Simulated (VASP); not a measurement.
Set up this calculation in VASP 6.6.1, as the native input.

- Task: single point
- Functional: PBE
- Potentials or basis: VASP PAW PBE potentials, release 64 (Hf_pv, O, Al)
- Cutoff: 520 eV
- k mesh: 1 × 1 × 1, shifted
- Occupations: fermi-dirac, width 0.01 eV
- Spin: collinear spin
- Starting moments: [0.07, 0.0, 0.09, 0.0, 0.01, 0.01, 0.0, 0.04, 0.01, 0.01, 0.05, 0.01, 0.0, 0.01, 0.01, 0.0, 0.0, 0.0, 0.04, 0.0, 0.01, 0.0, 0.01, 0.0, 0.0] μB
- Fixed moment: 1 μB
- Dipole correction: no
- Further INCAR settings: ALGO = Normal; EDIFF = 1e-06; NBANDS = 112

The structure of Hf8AlO16 (a cell with a defect) lies in POSCAR:

```
Hf8AlO16
1.0
    0.0000000000      5.0697034800      5.1017273300
    5.2943205200      0.0000000000      5.1017273300
    5.2943205200      5.0697034800      0.0000000000
Hf O Al
8 16 1
Direct
    0.2503257662      0.0160005729      0.0144800297
    0.7484564489      0.5068234545      0.5427533142
    0.2948051987      0.4322532318      0.9597382132
    0.7721134988      0.9564504872      0.4872790727
    0.2252601392      0.0158804270      0.5082570286
    0.7197151053      0.5148608169      0.0311982541
    0.2381472864      0.4903726707      0.4837697642
    0.7270800016      1.0185461945      0.9439602151
    0.0397529256      0.3187895792      0.0493605503
    0.5386280467      0.8271429255      0.5492148084
    0.4077892011      0.5156144658      0.6197396281
    0.9021326708      1.0088805506      0.1160844528
    0.1137250297      0.3786075699      0.3365135409
    0.6045339170      0.8754155674      0.8552243913
    0.3224082294      0.6572790856      0.1214429480
    0.8508727194      0.1469477811      0.6060049805
    0.1215771057      0.8659159172      0.4024906412
    0.6257856210      0.3596775408      0.9023666750
    0.4072615496      0.0699974053      0.1677053404
    0.9049706096      0.5558771602      0.7006990915
    0.2227739168      0.1563225928      0.7007150182
    0.7503320364      0.6661830699      0.1997757938
    0.0789631095      0.7725767903      0.8728691715
    0.5811958583      0.2874455630      0.3378339661
    1.0135008380      0.7114841787      0.1764291617
```

The input as run:

INCAR

```
SYSTEM = Hf8AlO16
PREC     = Accurate       ! precision mode
ENCUT    = 520            ! plane-wave cutoff, eV
EDIFF    = 1E-6           ! SCF threshold, eV
ISMEAR   = -1             ! smearing method
SIGMA    = 0.01           ! smearing width, eV
LREAL    = .FALSE.        ! projectors in reciprocal space
LASPH    = .TRUE.         ! aspherical terms in the spheres
NELM     = 200            ! most SCF steps
ALGO     = Normal         ! electronic algorithm
ISIF     = 2              ! what is computed and relaxed
LWAVE    = .FALSE.        ! write WAVECAR
LCHARG   = .FALSE.        ! write CHGCAR
ISPIN    = 2              ! spin polarisation
MAGMOM   = 0.07 0 0.09 0 0.01 0.01 0 0.04 0.01 0.01 0.05 0.01 0 0.01 0.01 0 0 0 0.04 0 0.01 0 0.01 0 0 ! initial moments
LORBIT   = 11             ! projections on sites
NUPDOWN  = 1.0            ! fixed moment
LMAXMIX  = 4              ! l up to which the mixer works
GGA      = PE             ! functional
NBANDS   = 112            ! bands
GGA_COMPAT= .FALSE.
```

KPOINTS

```
Automatic mesh
0
Gamma
  1 1 1
  0.25 0.25 0.25
```

Potentials or basis: VASP PAW PBE potentials, release 64 (Hf_pv, O, Al).

Run with:

```console
$ cat potpaw_PBE.64/Hf_pv/POTCAR potpaw_PBE.64/O/POTCAR potpaw_PBE.64/Al/POTCAR > POTCAR
$ mpirun -np 1 vasp_std > vasp.out
```

It gave:

The pressure is 7.2 GPa, the largest force is 0.289 eV/Å and the net moment is 1.00 μB per cell. The site moments are Hf +0.18, +0.01, +0.22, +0.03, +0.02, +0.00, +0.10 (each value once); O +0.01, +0.05, +0.00, -0.00, +0.03 (each value once); Al +0.00 μB. The valence electrons inside the program's atomic spheres are Hf 8.46, 8.60, 8.27, 8.28, 8.32, 8.41, 8.61 (each value once); O 5.13, 5.11, 5.10, 5.12, 5.14, 5.09, 5.08 (each value once); Al 0.84.

Caveat: the k points lie up to 0.53 Å⁻¹ apart; the total moment is fixed, so each spin has its own Fermi level and the state may be an excited one.

Wall time 8.6 min on 1 thread of Intel(R) Xeon(R) Platinum 8488C (Sapphire Rapids), with other jobs on the host, peak memory 0.63 GiB.
